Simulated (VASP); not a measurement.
# CuCl2 (Fm-3m) in VASP: notebook

Runs on CuCl2. Level: PBE+U. Tasks: single point.

Everything below comes from runs of VASP 6.6.1. Logs are shortened: lines on timing, memory, paths and dates and some standing lists are left out, and cuts for length are marked.

## (1) The cell of the first run

The structure is cubic, space group Fm-3m (No. 225). The conventional cell has a = 6.088 Å, b = 6.088 Å, c = 6.088 Å, α = 90.00°, β = 90.00°, γ = 90.00°. Cu (site symmetry m-3m) has 8 Cl at 2.64 Å within 3.5 Å. Within 3.5 Å of Cl (site symmetry -43m) lie 4 Cu at 2.64 Å and 6 Cl at 3.04 Å.

## (2) Single point, PBE+U, collinear spin, ferromagnetic start

Contents of INCAR:

```
ALGO = Normal
EDIFF = 1E-6
ENCUT = 600
GGA = PE
GGA_COMPAT = F
ISIF = 2
ISMEAR = 0
ISPIN = 2
LASPH = T
LCHARG = T
LDAU = T
LDAUJ = 0.7 0
LDAUL = 2 -1
LDAUPRINT = 1
LDAUTYPE = 1
LDAUU = 6 0
LELF = T
LMAXMIX = 4
LORBIT = 11
LREAL = F
LVHAR = T
LWAVE = F
MAGMOM = 1 0 0
NBANDS = 24
NELM = 200
PREC = Accurate
SIGMA = 0.05
```

Contents of KPOINTS:

```
k-points
0
Gamma
  5 5 5
```

Contents of POSCAR:

```
CuCl2
1.0
    0.0000000000      3.0438866400      3.0438866400
    3.0438866400      0.0000000000      3.0438866400
    3.0438866400      3.0438866400      0.0000000000
Cu Cl
1 2
Direct
    0.0000000000      0.0000000000      0.0000000000
    0.2500000000      0.2500000000      0.2500000000
    0.7500000000      0.7500000000      0.7500000000
```

Potentials or basis: VASP PAW PBE potentials, release 64 (Cu, Cl).

The run is started by

```bash
> cat potpaw_PBE.64/Cu/POTCAR potpaw_PBE.64/Cl/POTCAR > POTCAR
> mpirun -np 1 vasp_std > vasp.out
```

OUTCAR:

```text
EDIFF = 1E-6
   ENCUT = 600
   GGA = PE
   ISIF = 2
   ISMEAR = 0
   ISPIN = 2
   LASPH = T
   LORBIT = 11
   LREAL = F
   NELM = 200
   PREC = Accurate

 ion  position               nearest neighbor table
   1  0.000  0.000  0.000-   3 2.64   3 2.64   3 2.64   2 2.64   3 2.64   2 2.64   2 2.64   2 2.64

   2  0.250  0.250  0.250-   1 2.64   1 2.64   1 2.64   1 2.64
   3  0.750  0.750  0.750-   1 2.64   1 2.64   1 2.64   1 2.64

  LATTYP: Found a face centered cubic cell.
 ALAT       =     6.0877732800

  Lattice vectors:

 A1 = (   0.0000000000,   3.0438866400,   3.0438866400)
 A2 = (   3.0438866400,   0.0000000000,   3.0438866400)
 A3 = (   3.0438866400,   3.0438866400,   0.0000000000)

Analysis of symmetry for initial positions (statically):
=====================================================================
 Subroutine PRICEL returns:
 Original cell was already a primitive cell.

 Routine SETGRP: Setting up the symmetry group for a
 face centered cubic supercell.

 Subroutine GETGRP returns: Found 48 space group operations
 (whereof 48 operations were pure point group operations)
 out of a pool of 48 trial point group operations.

The static configuration has the point symmetry O_h .

Analysis of symmetry for dynamics (positions and initial velocities):
=====================================================================
 Subroutine PRICEL returns:
 Original cell was already a primitive cell.

 Routine SETGRP: Setting up the symmetry group for a
 face centered cubic supercell.

 Subroutine GETGRP returns: Found 48 space group operations
 (whereof 48 operations were pure point group operations)
 out of a pool of 48 trial point group operations.

The dynamic configuration has the point symmetry O_h .

Analysis of structural, dynamic, and magnetic symmetry:
=====================================================================
 Subroutine PRICEL returns:
 Original cell was already a primitive cell.

 Routine SETGRP: Setting up the symmetry group for a
 face centered cubic supercell.

 Subroutine GETGRP returns: Found 48 space group operations
 (whereof 48 operations were pure point group operations)
 out of a pool of 48 trial point group operations.

The overall configuration has the point symmetry O_h .

 Subroutine INISYM returns: Found 48 space group operations
 (whereof 48 operations are pure point group operations),
 and found     1 'primitive' translations

----------------------------------------------------------------------------------------

                                     Primitive cell

  volume of cell :      56.4047

  direct lattice vectors                    reciprocal lattice vectors
     0.000000000  3.043886640  3.043886640    -0.164263673  0.164263673  0.164263673
     3.043886640  0.000000000  3.043886640     0.164263673 -0.164263673  0.164263673
     3.043886640  3.043886640  0.000000000     0.164263673  0.164263673 -0.164263673

  length of vectors
     4.304705769  4.304705769  4.304705769     0.284513028  0.284513028  0.284513028

  position of ions in fractional coordinates (direct lattice)
     0.000000000  0.000000000  0.000000000
     0.250000000  0.250000000  0.250000000
     0.750000000  0.750000000  0.750000000

  ion indices of the primitive-cell ions
   primitive index   ion index
                 1           1
                 2           2
                 3           3

----------------------------------------------------------------------------------------

 KPOINTS: k-points

[... 64 lines left out ...]
   NUPDOWN=      -1.0000    fix difference up-down
   EMIN   =  10.00;   EMAX   =-10.00  energy-range for DOS
   EFERMI =   0.00;   METHOD = LEGACY
   ISMEAR =     0;   SIGMA  =   0.05  broadening in eV -4-tet -1-fermi 0-gaus
   EFERMI_NEDOS =   21; number of points for ismear=-14 and -15
   IALGO  =     38    algorithm
   IMIX   =      4    mixing-type and parameters
     AMIX     =   0.40;   BMIX     =  1.00
     AMIX_MAG =   1.60;   BMIX_MAG =  1.00
  volume/ion in A,a.u.               =      18.80       126.88
  Fermi-wavevector in a.u.,A,eV,Ry     =   1.248197  2.358750 21.197809  1.557995
  Thomas-Fermi vector in A             =   2.382294
   LORBIT       =     11    0 simple, 1 ext, 2 COOP (PROOUT), +10 PAW based schemes
 LDA+U is selected, type is set to LDAUTYPE =  1
   angular momentum for each species LDAUL =     2   -1
   U (eV)           for each species LDAUU =   6.0  0.0
   J (eV)           for each species LDAUJ =   0.7  0.0
   GGA     = PE    functional components
   LHFCALC =     F    Hartree Fock is set to
   AEXX    =    0.0000 exact exchange contribution
   IVDW    =     0    specifies the selected vdW correction
   LEPSILON=     F    determine dielectric tensor
   LRPA    =     F    only Hartree local field effects (RPA)
 spin polarized calculation
 Gauss-broadening in eV      SIGMA  =   0.05
  energy-cutoff  :      600.00
  volume of cell :       56.40
 maximum number of plane-waves:      1901
 NGX is ok and might be reduce to    36
   NGX = 17   NGY = 17   NGZ = 17

 number of electron      25.0000007 magnetization      -0.0011107

atom =   1  type =  1  l = 2

 onsite density matrix

spin component  1

  0.9368 -0.0000  0.0000 -0.0000 -0.0000
 -0.0000  0.9368  0.0000  0.0000  0.0000
  0.0000  0.0000  0.9575  0.0000 -0.0000
 -0.0000  0.0000  0.0000  0.9368 -0.0000
 -0.0000  0.0000 -0.0000 -0.0000  0.9575

spin component  2

  0.9363 -0.0000  0.0000 -0.0000 -0.0000
 -0.0000  0.9363  0.0000  0.0000  0.0000
  0.0000  0.0000  0.9574  0.0000 -0.0000
 -0.0000  0.0000  0.0000  0.9363 -0.0000
 -0.0000  0.0000 -0.0000 -0.0000  0.9574

 occupancies and eigenvectors

  o =  0.9363  v =  0.0000  0.0000  0.0000  0.0000  0.0000  1.0000  0.0000  0.0000  0.0000  0.0000      0.0000  0.0000  0.0000  0.0000  0.0000  0.0000  0.0000  0.0000  0.0000  0.0000
  o =  0.9363  v =  0.0000  0.0000  0.0000  0.0000  0.0000  0.0000  0.6955  0.0000  0.7186 -0.0000      0.0000  0.0000  0.0000  0.0000  0.0000  0.0000  0.0000  0.0000  0.0000  0.0000
  o =  0.9363  v =  0.0000  0.0000  0.0000  0.0000  0.0000  0.0000  0.7186  0.0000 -0.6955  0.0000      0.0000  0.0000  0.0000  0.0000  0.0000  0.0000  0.0000  0.0000  0.0000  0.0000
  o =  0.9368  v =  0.0000 -0.9644  0.0000 -0.2645  0.0000  0.0000  0.0000  0.0000  0.0000  0.0000      0.0000  0.0000  0.0000  0.0000  0.0000  0.0000  0.0000  0.0000  0.0000  0.0000
  o =  0.9368  v =  0.0000 -0.2645  0.0000  0.9644  0.0000  0.0000  0.0000  0.0000  0.0000  0.0000      0.0000  0.0000  0.0000  0.0000  0.0000  0.0000  0.0000  0.0000  0.0000  0.0000
  o =  0.9368  v =  1.0000  0.0000  0.0000  0.0000  0.0000  0.0000  0.0000  0.0000  0.0000  0.0000      0.0000  0.0000  0.0000  0.0000  0.0000  0.0000  0.0000  0.0000  0.0000  0.0000
  o =  0.9574  v =  0.0000  0.0000  0.0000  0.0000  0.0000  0.0000  0.0000 -0.9802  0.0000  0.1979      0.0000  0.0000  0.0000  0.0000  0.0000  0.0000  0.0000  0.0000  0.0000  0.0000
  o =  0.9574  v =  0.0000  0.0000  0.0000  0.0000  0.0000  0.0000  0.0000 -0.1979 -0.0000 -0.9802      0.0000  0.0000  0.0000  0.0000  0.0000  0.0000  0.0000  0.0000  0.0000  0.0000
  o =  0.9575  v =  0.0000  0.0000  0.7609  0.0000  0.6488  0.0000  0.0000  0.0000  0.0000  0.0000      0.0000  0.0000  0.0000  0.0000  0.0000  0.0000  0.0000  0.0000  0.0000  0.0000
  o =  0.9575  v =  0.0000  0.0000  0.6488  0.0000 -0.7609  0.0000  0.0000  0.0000  0.0000  0.0000      0.0000  0.0000  0.0000  0.0000  0.0000  0.0000  0.0000  0.0000  0.0000  0.0000

 number of electron      25.0000007 magnetization       0.0026964

 Free energy of the ion-electron system (eV)
  ---------------------------------------------------
  ext. energy  EPLUGINS =         0.00000000
  ---------------------------------------------------
  free energy    TOTEN  =        -5.86801840 eV

  energy without entropy =       -5.86567508  energy(sigma->0) =       -5.86684674

 E-fermi :   2.7717     XC(G=0):  -9.8188

 val. band max:        2.7462092843   @ k =   0.4000   0.4000   0.0000
 cond. band min:       2.9146181965   @ k =  -0.4000   0.4000   0.0000
 fundamental gap:      0.1684089123
 Fermi energy:         2.7717198194

 spin component 1

 k-point     1 :       0.0000    0.0000    0.0000
  band No.  band energies     occupation
      1     -12.6319      1.00000
      2     -10.2787      1.00000
      3      -1.2507      1.00000
      4      -1.2507      1.00000
      5      -1.2507      1.00000
      6       0.8687      1.00000
[... 259 lines left out ...]
     23      18.8058      0.00000
     24      18.9024      0.00000
 Fermi energy:         2.7717198194

 spin component 2

 k-point     1 :       0.0000    0.0000    0.0000
  band No.  band energies     occupation
      1     -12.6313      1.00000
      2     -10.2780      1.00000
      3      -1.2490      1.00000
      4      -1.2490      1.00000
      5      -1.2490      1.00000
      6       0.8695      1.00000
[... 259 lines left out ...]
     23      18.8064      0.00000
     24      18.9028      0.00000

------------------------ aborting loop because EDIFF is reached ----------------------------------------

  FORCE on cell =-STRESS in cart. coord.  units (eV):
  Direction    XX          YY          ZZ          XY          YZ          ZX
  --------------------------------------------------------------------------------------
  -------------------------------------------------------------------------------------
  Total        0.8022533      0.8022533      0.8022533     -0.0000000     -0.0000000     -0.0000000
  in kB       22.7880256     22.7880256     22.7880256     -0.0000000     -0.0000000     -0.0000000
  external PRESSURE =      22.7880256 kB  Pullay stress =       0.0000000 kB

 VOLUME and BASIS-vectors are now :
 -----------------------------------------------------------------------------
  energy-cutoff  :      600.00
  volume of cell :       56.40
      direct lattice vectors                 reciprocal lattice vectors
     0.000000000  3.043886640  3.043886640    -0.164263673  0.164263673  0.164263673
     3.043886640  0.000000000  3.043886640     0.164263673 -0.164263673  0.164263673
     3.043886640  3.043886640  0.000000000     0.164263673  0.164263673 -0.164263673

 POSITION                                       TOTAL-FORCE (eV/Angst)
 -----------------------------------------------------------------------------------
      0.00000      0.00000      0.00000         0.000000     -0.000000      0.000000
      1.52194      1.52194      1.52194         0.000000      0.000000      0.000000
      4.56583      4.56583      4.56583        -0.000000     -0.000000     -0.000000
 -----------------------------------------------------------------------------------
    total drift:                               -0.000000      0.000000      0.000000

  FREE ENERGIE OF THE ION-ELECTRON SYSTEM (eV)
  ---------------------------------------------------
  free  energy   TOTEN  =        -5.8680183968 eV

  energy  without entropy=       -5.8656750757  energy(sigma->0) =       -5.86684674

 total charge

# of ion       s       p       d       tot
------------------------------------------
    1        0.203   0.173   9.428   9.804
    2        1.623   3.419   0.000   5.042
    3        1.623   3.419   0.000   5.042
--------------------------------------------------
tot          3.450   7.010   9.428  19.888

 magnetization (x)

# of ion       s       p       d       tot
------------------------------------------
    1       -0.000  -0.000   0.001   0.001
    2        0.000   0.000   0.000   0.000
    3        0.000   0.000   0.000   0.000
--------------------------------------------------
tot          0.000   0.001   0.001   0.001
```

It took 64 s on 1 thread of Intel Xeon 6975P-C, shared host; peak memory 0.24 GiB.

Results:

```yaml
Free_energy: -5.8680 eV
Pressure: 2.3 GPa
Net_moment: 0.00 μB per cell
Valence_electrons_inside_the_program's_atomic_spheres: Cu 9.80; Cl 5.04
```

Levels at points of the mesh, in eV from the Fermi level:
Spin up:
```
           k point  band 10  band 11  band 12  band 13  band 14  band 15  band 16  band 17
(0.00, 0.00, 0.00)    -0.89    -0.52    -0.52    -0.52     3.71     6.47     6.47     6.47
```
Spin down:
```tsv
k point	band 10	band 11	band 12	band 13	band 14	band 15	band 16	band 17
(0.00, 0.00, 0.00)	-0.89	-0.52	-0.52	-0.52	3.71	6.47	6.47	6.47
```

Eigenvalues of the final occupation matrices:
| site | spin | trace | eigenvalues |
| --- | --- | --- | --- |
| site 1 d | 1 | 4.73 | 0.94 0.94 0.94 0.96 0.96 |
| site 1 d | 2 | 4.72 | 0.94 0.94 0.94 0.96 0.96 |

The state reached can hang on the start; a lower one may exist.

## (3) Single point, PBE+U, collinear spin, zero start

Contents of INCAR:

```
  PREC = Accurate
  ENCUT = 600
  EDIFF = 1E-6
  ISMEAR = 0
  SIGMA = 0.05
  LREAL = F
  LASPH = T
  NELM = 200
  ALGO = Normal
  ISIF = 2
  LWAVE = F
  LCHARG = F
  ISPIN = 2
  MAGMOM = 0 0 0
  LORBIT = 11
  LMAXMIX = 4
  LDAU = T
  LDAUTYPE = 1
  LDAUL = 2 -1
  LDAUU = 6 0
  LDAUJ = 0.7 0
  LDAUPRINT = 1
  GGA = PE
  NBANDS = 24
  GGA_COMPAT = F
```

Contents of KPOINTS:

```
regular mesh
0
Gamma
  5 5 5
```

POSCAR is that of step 2.

Potentials or basis: VASP PAW PBE potentials, release 64 (Cu, Cl).

The run is started by

```bash
> cat potpaw_PBE.64/Cu/POTCAR potpaw_PBE.64/Cl/POTCAR > POTCAR
> mpirun -np 1 vasp_std > vasp.out
```

OUTCAR:

```text
PREC = Accurate
   ENCUT = 600
   EDIFF = 1E-6
   ISMEAR = 0
   LREAL = F
   LASPH = T
   NELM = 200
   ISIF = 2
   ISPIN = 2
   LORBIT = 11
   GGA = PE

 ion  position               nearest neighbor table
   1  0.000  0.000  0.000-   3 2.64   3 2.64   3 2.64   2 2.64   3 2.64   2 2.64   2 2.64   2 2.64

   2  0.250  0.250  0.250-   1 2.64   1 2.64   1 2.64   1 2.64
   3  0.750  0.750  0.750-   1 2.64   1 2.64   1 2.64   1 2.64

  LATTYP: Found a face centered cubic cell.
 ALAT       =     6.0877732800

  Lattice vectors:

 A1 = (   0.0000000000,   3.0438866400,   3.0438866400)
 A2 = (   3.0438866400,   0.0000000000,   3.0438866400)
 A3 = (   3.0438866400,   3.0438866400,   0.0000000000)

Analysis of symmetry for initial positions (statically):
=====================================================================
 Subroutine PRICEL returns:
 Original cell was already a primitive cell.

 Routine SETGRP: Setting up the symmetry group for a
 face centered cubic supercell.

 Subroutine GETGRP returns: Found 48 space group operations
 (whereof 48 operations were pure point group operations)
 out of a pool of 48 trial point group operations.

The static configuration has the point symmetry O_h .

Analysis of symmetry for dynamics (positions and initial velocities):
=====================================================================
 Subroutine PRICEL returns:
 Original cell was already a primitive cell.

 Routine SETGRP: Setting up the symmetry group for a
 face centered cubic supercell.

 Subroutine GETGRP returns: Found 48 space group operations
 (whereof 48 operations were pure point group operations)
 out of a pool of 48 trial point group operations.

The dynamic configuration has the point symmetry O_h .

Analysis of structural, dynamic, and magnetic symmetry:
=====================================================================
 Subroutine PRICEL returns:
 Original cell was already a primitive cell.
[... 179 lines left out ...]
  free energy    TOTEN  =        -5.86802001 eV

  energy without entropy =       -5.86567555  energy(sigma->0) =       -5.86684778

 E-fermi :   2.7719     XC(G=0):  -9.8187

 val. band max:        2.7457626029   @ k =   0.4000   0.4000   0.0000
 cond. band min:       2.9158131382   @ k =  -0.4000   0.4000   0.0000
 fundamental gap:      0.1700505353
 Fermi energy:         2.7718550355

 spin component 1

 k-point     1 :       0.0000    0.0000    0.0000
  band No.  band energies     occupation
      1     -12.6315      1.00000
      2     -10.2783      1.00000
      3      -1.2497      1.00000
      4      -1.2497      1.00000
      5      -1.2497      1.00000
      6       0.8695      1.00000
[... 259 lines left out ...]
     23      18.8061      0.00000
     24      18.9027      0.00000
 Fermi energy:         2.7718550355

 spin component 2

 k-point     1 :       0.0000    0.0000    0.0000
  band No.  band energies     occupation
      1     -12.6315      1.00000
      2     -10.2783      1.00000
      3      -1.2497      1.00000
      4      -1.2497      1.00000
      5      -1.2497      1.00000
      6       0.8696      1.00000
[... 259 lines left out ...]
     23      18.8061      0.00000
     24      18.9027      0.00000

------------------------ aborting loop because EDIFF is reached ----------------------------------------

  FORCE on cell =-STRESS in cart. coord.  units (eV):
  Direction    XX          YY          ZZ          XY          YZ          ZX
  --------------------------------------------------------------------------------------
  -------------------------------------------------------------------------------------
  Total        0.7918908      0.7918908      0.7918908     -0.0000000      0.0000000     -0.0000000
  in kB       22.4936786     22.4936786     22.4936786     -0.0000000      0.0000000     -0.0000000
  external PRESSURE =      22.4936786 kB  Pullay stress =       0.0000000 kB

 VOLUME and BASIS-vectors are now :
 -----------------------------------------------------------------------------
  energy-cutoff  :      600.00
  volume of cell :       56.40
      direct lattice vectors                 reciprocal lattice vectors
     0.000000000  3.043886640  3.043886640    -0.164263673  0.164263673  0.164263673
     3.043886640  0.000000000  3.043886640     0.164263673 -0.164263673  0.164263673
     3.043886640  3.043886640  0.000000000     0.164263673  0.164263673 -0.164263673

 POSITION                                       TOTAL-FORCE (eV/Angst)
 -----------------------------------------------------------------------------------
      0.00000      0.00000      0.00000         0.000000      0.000000      0.000000
      1.52194      1.52194      1.52194         0.000000      0.000000      0.000000
      4.56583      4.56583      4.56583        -0.000000     -0.000000     -0.000000
 -----------------------------------------------------------------------------------
    total drift:                               -0.000000      0.000000      0.000000

  FREE ENERGIE OF THE ION-ELECTRON SYSTEM (eV)
  ---------------------------------------------------
  free  energy   TOTEN  =        -5.8680200066 eV

  energy  without entropy=       -5.8656755472  energy(sigma->0) =       -5.86684778

 total charge

# of ion       s       p       d       tot
------------------------------------------
    1        0.203   0.173   9.428   9.804
    2        1.623   3.419   0.000   5.042
    3        1.623   3.419   0.000   5.042
--------------------------------------------------
tot          3.450   7.010   9.428  19.888

 magnetization (x)

# of ion       s       p       d       tot
------------------------------------------
    1        0.000   0.000   0.000   0.000
    2        0.000  -0.000   0.000  -0.000
    3        0.000  -0.000   0.000  -0.000
--------------------------------------------------
tot          0.000  -0.000   0.000  -0.000
```

stdout:

```text
POSCAR found type information on POSCAR CuCl
 POSCAR found :  2 types and       3 ions
 scaLAPACK will be used
 LDA part: xc-table for (Slater+PW92), standard interpolation
 POSCAR, INCAR and KPOINTS ok, starting setup
 FFT: planning ... GRIDC
 FFT: planning ... GRID_SOFT
 FFT: planning ... GRID
 WAVECAR not read
 entering main loop
```

It took 57 s on 1 thread of Intel Xeon 6975P-C, shared host; peak memory 0.24 GiB.

Results:

```yaml
Free_energy: -5.8680 eV
Pressure: 2.2 GPa
Net_moment: 0.00 μB per cell
Valence_electrons_inside_the_program's_atomic_spheres: Cu 9.80; Cl 5.04
```

Eigenvalues of the final occupation matrices:
```
    site  spin  trace               eigenvalues
site 1 d     1   4.72  0.94 0.94 0.94 0.96 0.96
site 1 d     2   4.72  0.94 0.94 0.94 0.96 0.96
```

(Continued in part 2 of 2.)
